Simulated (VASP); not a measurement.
Write the native input for VASP 6.6.1 that does the following.

```yaml
Task: G0W0 quasiparticle levels
Functional: r2SCAN
Potentials_or_basis: VASP PAW PBE potentials, release 64 (Li_GW, F_GW)
Cutoff: 500 eV
k_mesh: 6 × 6 × 6
Occupations: gaussian, width 0.01 eV
Spin: no spin polarisation
Dipole_correction: no
GW_scheme: G0W0
GW_iterations: 1
Cutoff_of_the_response_function: 140
Frequency_points: 96
Empty_bands: 74
Further_INCAR_settings: ALGO = EVGW0; EDIFF = 1e-08; NBANDS = 78
```

LiF:

```
Li F
1.0
     0.00000    2.14461    2.14461
     2.14461    0.00000    2.14461
     2.14461    2.14461    0.00000
Li F
1 1
Cartesian
  0.0000 0.0000 0.0000
  1.0723 1.0723 1.0723
```

The input as run:

POSCAR

```
LiF
1.0
    0.0000000000      2.1446105472      2.1446105472
    2.1446105472      0.0000000000      2.1446105472
    2.1446105472      2.1446105472      0.0000000000
Li F
1 1
Direct
    0.0000000000      0.0000000000      0.0000000000
    0.2500000000      0.2500000000      0.2500000000
```

INCAR.step1

```
SYSTEM = LiF
ALGO = Normal
EDIFF = 1E-8
ENCUT = 500
ISMEAR = 0
LASPH = .TRUE.
LCHARG = .FALSE.
LMIXTAU = .TRUE.
LREAL = .FALSE.
LWAVE = .TRUE.
METAGGA = R2SCAN
NELM = 60
PREC = Accurate
SIGMA = 0.01
```

INCAR.step2

```
SYSTEM = LiF
ALGO = Exact
EDIFF = 1E-8
ENCUT = 500
ISMEAR = 0
ISTART = 1
LASPH = .TRUE.
LCHARG = .FALSE.
LMIXTAU = .TRUE.
LOPTICS = .TRUE.
LREAL = .FALSE.
LWAVE = .TRUE.
METAGGA = R2SCAN
NBANDS = 78
NELM = 1
PREC = Accurate
SIGMA = 0.01
```

INCAR.step3

```
SYSTEM = LiF
ALGO = EVGW0
EDIFF = 1E-8
ENCUT = 500
ENCUTGW = 140.0
ISMEAR = 0
ISTART = 1
LASPH = .TRUE.
LCHARG = .FALSE.
LMIXTAU = .TRUE.
LREAL = .FALSE.
LWAVE = .FALSE.
METAGGA = R2SCAN
NBANDS = 78
NBANDSGW = 12
NELMGW = 1
NOMEGA = 96
OMEGAMAX = 20
PREC = Accurate
PRECFOCK = Fast
SIGMA = 0.01
```

KPOINTS

```
k-points
0
G
  6 6 6
  0 0 0
```

Potentials or basis: VASP PAW PBE potentials, release 64 (Li_GW, F_GW).

Command:

```sh
$ cat potpaw_PBE.64/Li_GW/POTCAR potpaw_PBE.64/F_GW/POTCAR > POTCAR
$ cp INCAR.step1 INCAR
$ mpirun -np 1 vasp_std > vasp.out
$ cp INCAR.step2 INCAR
$ mpirun -np 1 vasp_std > vasp.out
$ cp INCAR.step3 INCAR
$ mpirun -np 1 vasp_std > vasp.out
```

Results of the run:

```json
{
 "Quasiparticle gap": "12.52 eV",
 "Least direct quasiparticle gap": "12.52 eV",
 "Band gap of the starting levels on the mesh": "8.65 eV",
 "Least direct gap of the starting levels on the mesh": "8.65 eV"
}
```

Caveat: the k points lie up to 0.42 Å⁻¹ apart; bands, screening cutoff and mesh are small and nothing is extrapolated, so the quasiparticle values aren't converged; the structure was generated, so it needn't be the stable form of LiF.

It took 3.4 min on 1 thread of AMD EPYC 9R45 96-Core Processor (Zen 5), on a shared host, peak memory 0.32 GiB.
